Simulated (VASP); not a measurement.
# CdTe (Imm2) in VASP: a series of runs

CdTe is run at these levels: PBE; tasks: single point.

Everything below comes from runs of VASP 6.6.1. Logs are shortened: lines on timing, memory, paths and dates and some standing lists are left out, and cuts for length are marked.

## Step 1: The cell of the first run

It takes space group Imm2 (No. 44, orthorhombic). The conventional cell has a = 4.673 Å, b = 4.728 Å, c = 6.584 Å, α = 90.00°, β = 90.00°, γ = 90.00°. Within 3.8 Å of Cd (site symmetry mm2) lie 4 Te at 2.87 Å. Te (site symmetry mm2) has 4 Cd at 2.87 Å within 3.8 Å.

## Step 2: Single point, PBE (strained cell)

The input, INCAR:

```
SYSTEM = CdTe
ALGO = Normal ; EDIFF = 1E-6
ENCUT = 500 ; GGA = PE
GGA_COMPAT = .False. ; ISIF = 2
ISMEAR = 0 ; LASPH = .True.
LCHARG = .False. ; LREAL = .False.
LWAVE = .False. ; NBANDS = 16
NELM = 120 ; PREC = Accurate
SIGMA = 0.02
```

The input, KPOINTS:

```
k-points
0
Gamma
  8 8 8
  0 0 0
```

The input, POSCAR:

```
CdTe
1.0
    0.0193185649      3.3235862174      3.2918021691
    3.3235862174      0.0193185649      3.2918021691
    3.3429047824      3.3429047824      0.0000000001
Cd Te
1 1
Direct
    0.0010566656      0.0010566656     -0.0010566656
    0.2489433344      0.2489433344      0.2510566656
```

Potentials or basis: VASP PAW PBE potentials, release 64 (Cd, Te).

Started as:

```console
cat potpaw_PBE.64/Cd/POTCAR potpaw_PBE.64/Te/POTCAR > POTCAR
mpirun -np 1 vasp_std > vasp.out
```

OUTCAR:

```text
SYSTEM = CdTe
   EDIFF = 1E-6
   ENCUT = 500
   GGA = PE
   ISIF = 2
   ISMEAR = 0
   LASPH = .True.
   LREAL = .False.
   NELM = 120
   PREC = Accurate

 ion  position               nearest neighbor table
   1  0.001  0.001  0.999-   2 2.87   2 2.87   2 2.87   2 2.87
   2  0.249  0.249  0.251-   1 2.87   1 2.87   1 2.87   1 2.87

  LATTYP: Found a body centered orthorhombic cell.
 ALAT       =     4.6729401279
 B/A-ratio  =     1.0116930993
 C/A-ratio  =     1.4088783845

  Lattice vectors:

 A1 = (   3.3235862175,   0.0193185650,  -3.2918021690)
 A2 = (  -3.3235862174,  -0.0193185649,  -3.2918021691)
 A3 = (   0.0193185649,   3.3235862174,   3.2918021691)

Analysis of symmetry for initial positions (statically):
=====================================================================
 Subroutine PRICEL returns:
 Original cell was already a primitive cell.

 Routine SETGRP: Setting up the symmetry group for a
 body centered orthorhombic supercell.

 Subroutine GETGRP returns: Found  4 space group operations
 (whereof  4 operations were pure point group operations)
 out of a pool of  8 trial point group operations.

The static configuration has the point symmetry C_2v.

Analysis of symmetry for dynamics (positions and initial velocities):
=====================================================================
 Subroutine PRICEL returns:
 Original cell was already a primitive cell.

 Routine SETGRP: Setting up the symmetry group for a
 body centered orthorhombic supercell.

 Subroutine GETGRP returns: Found  4 space group operations
 (whereof  4 operations were pure point group operations)
 out of a pool of  8 trial point group operations.

The dynamic configuration has the point symmetry C_2v.

 Subroutine INISYM returns: Found  4 space group operations
 (whereof  4 operations are pure point group operations),
 and found     1 'primitive' translations

----------------------------------------------------------------------------------------

                                     Primitive cell

  volume of cell :      72.7215

  direct lattice vectors                    reciprocal lattice vectors
     0.019318565  3.323586217  3.291802169    -0.151319461  0.151319461  0.151892481
     3.323586217  0.019318565  3.291802169     0.151319461 -0.151319461  0.151892481
     3.342904782  3.342904782  0.000000000     0.149570518  0.149570518 -0.151892481

  length of vectors
     4.677879869  4.677879869  4.727581281     0.262424245  0.262424245  0.260411224

  position of ions in fractional coordinates (direct lattice)
     0.001056666  0.001056666  0.998943334
     0.248943334  0.248943334  0.251056666

  ion indices of the primitive-cell ions
   primitive index   ion index
                 1           1
                 2           2

----------------------------------------------------------------------------------------

 KPOINTS: k-points

Automatic generation of k-mesh.
 Grid dimensions read from file:
 generate k-points for:    8    8    8

 Generating k-lattice:

  Cartesian coordinates                     Fractional coordinates (reciprocal lattice)
    -0.018914933  0.018914933  0.018986560     0.125000000  0.000000000  0.000000000
     0.018914933 -0.018914933  0.018986560     0.000000000  0.125000000  0.000000000
     0.018696315  0.018696315 -0.018986560     0.000000000  0.000000000  0.125000000

  Length of vectors
     0.032803031  0.032803031  0.032551403

  Shift w.r.t. Gamma in fractional coordinates (k-lattice)
     0.000000000  0.000000000  0.000000000

 Subroutine IBZKPT returns following result:
 ===========================================

 Found     95 irreducible k-points:

 Following reciprocal coordinates:
            Coordinates               Weight
  0.000000  0.000000  0.000000      1.000000
  0.125000  0.000000 -0.000000      4.000000
  0.250000  0.000000 -0.000000      4.000000
  0.375000  0.000000 -0.000000      4.000000
  0.500000  0.000000 -0.000000      2.000000
  0.125000  0.125000 -0.000000      2.000000
[... 16 lines left out ...]
  0.125000  0.000000  0.125000      4.000000
  0.250000  0.000000  0.125000      8.000000
 [... further k-points ...]
   k-points           NKPTS =     95   k-points in BZ     NKDIM =     95   number of bands    NBANDS=     16
   number of dos      NEDOS =    301   number of ions     NIONS =      2
   total plane-waves  NPLWV =  46656
   dimension x,y,z NGX =    36 NGY =   36 NGZ =   36
   dimension x,y,z NGXF=    72 NGYF=   72 NGZF=   72
   ions per type =               1   1
   NGX,Y,Z   is equivalent  to a cutoff of  12.79, 12.79, 12.66 a.u.
   NGXF,Y,Z  is equivalent  to a cutoff of  25.59, 25.59, 25.32 a.u.
 SYSTEM =  CdTe
   PREC   = accura    normal or accurate (medium, high low for compatibility)
   ISTART =      0    job   : 0-new  1-cont  2-samecut
   ICHARG =      2    charge: 1-file 2-atom 10-const
   ISPIN  =      1    spin polarized calculation?
   LNONCOLLINEAR =      F non collinear calculations
   LSORBIT =      F    spin-orbit coupling
   LASPH  =      T    aspherical Exc in radial PAW
   ENCUT  =  500.0 eV  36.75 Ry    6.06 a.u.   8.53  8.53  8.62*2*pi/ulx,y,z
   NELM   =    120;   NELMIN=  2; NELMDL= -5     # of ELM steps
   EDIFF  = 0.1E-05   stopping-criterion for ELM
   LREAL  =      F    real-space projection
   EDIFFG = 0.1E-04   stopping-criterion for IOM
   NSW    =      0    number of steps for IOM
   IBRION =     -1    ionic relax: 0-MD 1-quasi-New 2-CG
   NFREE  =      0    steps in history (QN), initial steepest desc. (CG)
   ISIF   =      2    stress and relaxation
   ISYM   =      2    0-nonsym 1-usesym 2-fastsym
   POTIM  = 0.5000    time-step for ionic-motion
   TEBEG  =    0.0;   TEEND  =   0.0 temperature during run
   PSTRESS=    0.0 pullay stress
   NELECT =      18.0000    total number of electrons
   NUPDOWN=      -1.0000    fix difference up-down
   EMIN   =  10.00;   EMAX   =-10.00  energy-range for DOS
   EFERMI =   0.00;   METHOD = LEGACY
   ISMEAR =     0;   SIGMA  =   0.02  broadening in eV -4-tet -1-fermi 0-gaus
   EFERMI_NEDOS =   21; number of points for ismear=-14 and -15
   IALGO  =     38    algorithm
   IMIX   =      4    mixing-type and parameters
     AMIX     =   0.40;   BMIX     =  1.00
     AMIX_MAG =   1.60;   BMIX_MAG =  1.00
  volume/ion in A,a.u.               =      36.36       245.37
  Fermi-wavevector in a.u.,A,eV,Ry     =   1.027885  1.942422 14.375213  1.056548
  Thomas-Fermi vector in A             =   2.161853
   LORBIT       =      0    0 simple, 1 ext, 2 COOP (PROOUT), +10 PAW based schemes
   GGA     = PE    functional components
   LHFCALC =     F    Hartree Fock is set to
   AEXX    =    0.0000 exact exchange contribution
   IVDW    =     0    specifies the selected vdW correction
   LEPSILON=     F    determine dielectric tensor
   LRPA    =     F    only Hartree local field effects (RPA)
 non-spin polarized calculation
 Gauss-broadening in eV      SIGMA  =   0.02
  energy-cutoff  :      500.00
  volume of cell :       72.72
 maximum number of plane-waves:      1873
 NGX is ok and might be reduce to    36
   NGX = 17   NGY = 17   NGZ = 17

 number of electron      18.0000005 magnetization

 Free energy of the ion-electron system (eV)
  ---------------------------------------------------
  ext. energy  EPLUGINS =         0.00000000
  ---------------------------------------------------
  free energy    TOTEN  =        -4.81131333 eV

  energy without entropy =       -4.81131333  energy(sigma->0) =       -4.81131333

 E-fermi :   1.8817     XC(G=0):  -8.2944

 val. band max:        1.7856352744   @ k =   0.0000   0.0000   0.0000
 cond. band min:       2.3402534134   @ k =   0.0000   0.0000   0.0000
 fundamental gap:      0.5546181390
 Fermi energy:         1.8816722136

 k-point     1 :       0.0000    0.0000    0.0000
  band No.  band energies     occupation
      1      -9.0480      2.00000
      2      -6.3124      2.00000
      3      -6.3119      2.00000
      4      -6.3100      2.00000
      5      -6.0974      2.00000
      6      -6.0968      2.00000
[... 8 lines left out ...]
     15      10.9466      0.00000
     16      11.0690      0.00000

 k-point     2 :       0.1250    0.0000   -0.0000
  band No.  band energies     occupation
      1      -8.9978      2.00000
      2      -6.3032      2.00000
      3      -6.3016      2.00000
      4      -6.2687      2.00000
      5      -6.0980      2.00000
      6      -6.0974      2.00000
[... 8 lines left out ...]
     15      10.3004      0.00000
     16      10.4150      0.00000

 k-point     3 :       0.2500    0.0000   -0.0000
  band No.  band energies     occupation
      1      -8.8765      2.00000
      2      -6.2826      2.00000
      3      -6.2813      2.00000
      4      -6.1312      2.00000
      5      -6.0973      2.00000
      6      -6.0968      2.00000
[... 8 lines left out ...]
     15      10.1070      0.00000
     16      10.2155      0.00000

 k-point     4 :       0.3750    0.0000   -0.0000
  band No.  band energies     occupation
      1      -8.7569      2.00000
      2      -6.2656      2.00000
      3      -6.2644      2.00000
      4      -6.0926      2.00000
      5      -6.0926      2.00000
      6      -5.9166      2.00000
[... 8 lines left out ...]
     15      10.8701      0.00000
     16      10.9541      0.00000

 k-point     5 :       0.5000    0.0000   -0.0000
  band No.  band energies     occupation
      1      -8.7084      2.00000
      2      -6.2598      2.00000
      3      -6.2586      2.00000
      4      -6.0893      2.00000
      5      -6.0891      2.00000
      6      -5.7896      2.00000
[... 8 lines left out ...]
     15      11.8919      0.00000
     16      11.9630      0.00000

 k-point     6 :       0.1250    0.1250   -0.0000
  band No.  band energies     occupation
      1      -8.9812      2.00000
      2      -6.2943      2.00000
      3      -6.2942      2.00000
      4      -6.2658      2.00000
      5      -6.1013      2.00000
      6      -6.0936      2.00000
[... 8 lines left out ...]
     15      10.2297      0.00000
     16      11.0844      0.00000

 k-point     7 :       0.2500    0.1250   -0.0000
  band No.  band energies     occupation
      1      -8.8839      2.00000
      2      -6.2785      2.00000
      3      -6.2726      2.00000
      4      -6.1728      2.00000
      5      -6.0948      2.00000
      6      -6.0902      2.00000
[... 8 lines left out ...]
     15      10.9153      0.00000
     16      11.0275      0.00000

 k-point     8 :       0.3750    0.1250    0.0000
  band No.  band energies     occupation
      1      -8.7647      2.00000
      2      -6.2622      2.00000
      3      -6.2537      2.00000
      4      -6.1146      2.00000
      5      -6.0869      2.00000
      6      -5.9520      2.00000
[... 8 lines left out ...]
     15      10.9182      0.00000
     16      11.4101      0.00000

 k-point     9 :       0.5000    0.1250   -0.0000
  band No.  band energies     occupation
      1      -8.6937      2.00000
      2      -6.2525      2.00000
      3      -6.2470      2.00000
      4      -6.1011      2.00000
      5      -6.0878      2.00000
      6      -5.7758      2.00000
[... 8 lines left out ...]
     15      11.4717      0.00000
     16      11.9317      0.00000
[... 172 lines left out ...]
 k-point    19 :       0.5000    0.3750   -0.0000
  band No.  band energies     occupation
      1      -8.6214      2.00000
      2      -6.2030      2.00000
      3      -6.1877      2.00000
      4      -6.1580      2.00000
      5      -6.0755      2.00000
      6      -5.6922      2.00000
[... 8 lines left out ...]
     15      12.3275      0.00000
     16      12.9273      0.00000

 k-point    20 :      -0.3750    0.3750    0.0000
  band No.  band energies     occupation
      1      -8.6154      2.00000
      2      -6.2182      2.00000
      3      -6.1972      2.00000
      4      -6.1340      2.00000
      5      -6.0850      2.00000
      6      -5.6352      2.00000
[... 8 lines left out ...]
     15      11.2307      0.00000
     16      13.7897      0.00000

 k-point    21 :       0.5000    0.5000   -0.0000
  band No.  band energies     occupation
      1      -8.6062      2.00000
      2      -6.1810      2.00000
      3      -6.1778      2.00000
      4      -6.1767      2.00000
      5      -6.0709      2.00000
      6      -5.6690      2.00000
[... 8 lines left out ...]
     15      12.4411      0.00000
     16      13.0736      0.00000

 k-point    22 :      -0.0000   -0.0000    0.1250
  band No.  band energies     occupation
      1      -8.9987      2.00000
      2      -6.3031      2.00000
      3      -6.3019      2.00000
      4      -6.2695      2.00000
      5      -6.0978      2.00000
      6      -6.0976      2.00000
[... 8 lines left out ...]
     15      10.3546      0.00000
     16      10.4106      0.00000

 k-point    23 :       0.1250    0.0000    0.1250
  band No.  band energies     occupation
      1      -8.9820      2.00000
      2      -6.2944      2.00000
      3      -6.2921      2.00000
      4      -6.2678      2.00000
      5      -6.1024      2.00000
      6      -6.0933      2.00000
[... 8 lines left out ...]
     15      10.1833      0.00000
     16      11.1693      0.00000

 k-point    24 :       0.2500    0.0000    0.1250
  band No.  band energies     occupation
      1      -8.8846      2.00000
      2      -6.2785      2.00000
      3      -6.2717      2.00000
      4      -6.1715      2.00000
      5      -6.0981      2.00000
      6      -6.0900      2.00000
[... 8 lines left out ...]
     15      10.9526      0.00000
     16      11.0163      0.00000

 [... further k-points ...]

------------------------ aborting loop because EDIFF is reached ----------------------------------------

  FORCE on cell =-STRESS in cart. coord.  units (eV):
  Direction    XX          YY          ZZ          XY          YZ          ZX
  --------------------------------------------------------------------------------------
  -------------------------------------------------------------------------------------
  Total       -0.0282160     -0.0282160      0.0419787     -0.0990743     -0.0000000     -0.0000000
  in kB       -0.6216454     -0.6216454      0.9248608     -2.1827728     -0.0000000     -0.0000000
  external PRESSURE =      -0.1061434 kB  Pullay stress =       0.0000000 kB

 VOLUME and BASIS-vectors are now :
 -----------------------------------------------------------------------------
  energy-cutoff  :      500.00
  volume of cell :       72.72
      direct lattice vectors                 reciprocal lattice vectors
     0.019318565  3.323586217  3.291802169    -0.151319461  0.151319461  0.151892481
     3.323586217  0.019318565  3.291802169     0.151319461 -0.151319461  0.151892481
     3.342904782  3.342904782  0.000000000     0.149570518  0.149570518 -0.151892481

 POSITION                                       TOTAL-FORCE (eV/Angst)
 -----------------------------------------------------------------------------------
      3.34290      3.34290      0.00696        -0.000000     -0.000000      0.001043
      1.67145      1.67145      1.63894         0.000000      0.000000     -0.001043
 -----------------------------------------------------------------------------------
    total drift:                               -0.000000     -0.000000     -0.000006

  FREE ENERGIE OF THE ION-ELECTRON SYSTEM (eV)
  ---------------------------------------------------
  free  energy   TOTEN  =        -4.8113133251 eV

  energy  without entropy=       -4.8113133251  energy(sigma->0) =       -4.81131333
```

It took 2.1 min on 1 thread of Intel Xeon 8259CL, shared host; peak memory 0.28 GiB.

What came out:

```yaml
Free_energy: -4.8113 eV
Pressure: 0.0 GPa
Band_gap_on_the_k_mesh: 0.55 eV
```

Caveat: the cell differs from its parent crystal (strained cell); spin-orbit coupling is left out, which moves the levels of the heavy elements.

[end of part 1 of 3]
